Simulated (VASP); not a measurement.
Write the native input for VASP 6.6.1 that does the following.

| Item | Value |
| --- | --- |
| Task | single point |
| Functional | r2SCAN |
| Potentials or basis | VASP PAW PBE potentials, release 64 (Si, O) |
| Cutoff | 660 eV |
| k mesh | 6 × 6 × 6 |
| Occupations | gaussian, width 0.02 eV |
| Spin | no spin polarisation |
| Dipole correction | no |
| Further INCAR settings | ALGO = Normal; EDIFF = 1e-06; NBANDS = 34 |

The system is SiO2.

```
Si O
1.0
     3.97801    2.29671    2.61612
    -3.97801    2.29671    2.61612
     0.00000   -4.59342    2.61612
Si O
3 6
Direct
  0.71535 0.28465 0.50000
  0.50000 0.71535 0.28465
  0.28465 0.50000 0.71535
  0.30955 0.69045 0.50000
  0.50000 0.30955 0.69045
  0.69045 0.50000 0.30955
  0.00000 0.33383 0.66617
  0.66617 0.00000 0.33383
  0.33383 0.66617 0.00000
```

These files were run (other wordings do the same):

POSCAR

```
SiO2
1.0
    3.9780141681      2.2967075508      2.6161191026
   -3.9780141681      2.2967075508      2.6161191026
    0.0000000000     -4.5934151016      2.6161191026
Si O
3 6
Direct
    0.7153517824      0.2846482176      0.5000000000
    0.5000000000      0.7153517824      0.2846482176
    0.2846482176      0.5000000000      0.7153517824
    0.3095541187      0.6904458813      0.5000000000
    0.5000000000      0.3095541187      0.6904458813
    0.6904458813      0.5000000000      0.3095541187
    0.0000000000      0.3338310140      0.6661689860
    0.6661689860      0.0000000000      0.3338310140
    0.3338310140      0.6661689860      0.0000000000
```

INCAR.step1

```
  PREC = Accurate
  ENCUT = 660
  ISMEAR = 0
  SIGMA = 0.02
  LREAL = F
  LASPH = T
  NELM = 120
  NBANDS = 34
  GGA = PE
  ALGO = Normal
  EDIFF = 1E-5
  LWAVE = T
  LCHARG = F
  GGA_COMPAT = F
```

INCAR.step2

```
  PREC = Accurate
  ENCUT = 660
  EDIFF = 1E-6
  ISMEAR = 0
  SIGMA = 0.02
  LREAL = F
  LASPH = T
  NELM = 120
  ALGO = Normal
  ISIF = 2
  LWAVE = F
  LCHARG = F
  METAGGA = R2SCAN
  LMIXTAU = T
  NBANDS = 34
  ISTART = 1
  GGA_COMPAT = F
```

KPOINTS

```
Automatic mesh
0
Gamma
  6 6 6
```

Potentials or basis: VASP PAW PBE potentials, release 64 (Si, O).

The run is started by

```console
$ cat potpaw_PBE.64/Si/POTCAR potpaw_PBE.64/O/POTCAR > POTCAR
$ cp INCAR.step1 INCAR
$ mpirun -np 1 vasp_std > vasp.out
$ cp INCAR.step2 INCAR
$ mpirun -np 1 vasp_std > vasp.out
```

It gave:

- Pressure: -0.1 GPa
- Largest force: 0.085 eV/Å
- Band gap on the k mesh: 6.36 eV (least direct gap 6.37 eV)

Caveat: the PAW data sets were made with another functional, which shifts forces and pressure a little.

Wall time 22 min on 1 thread of Oxide Virtual Turin-like Processor (shared host), peak memory 0.42 GiB.
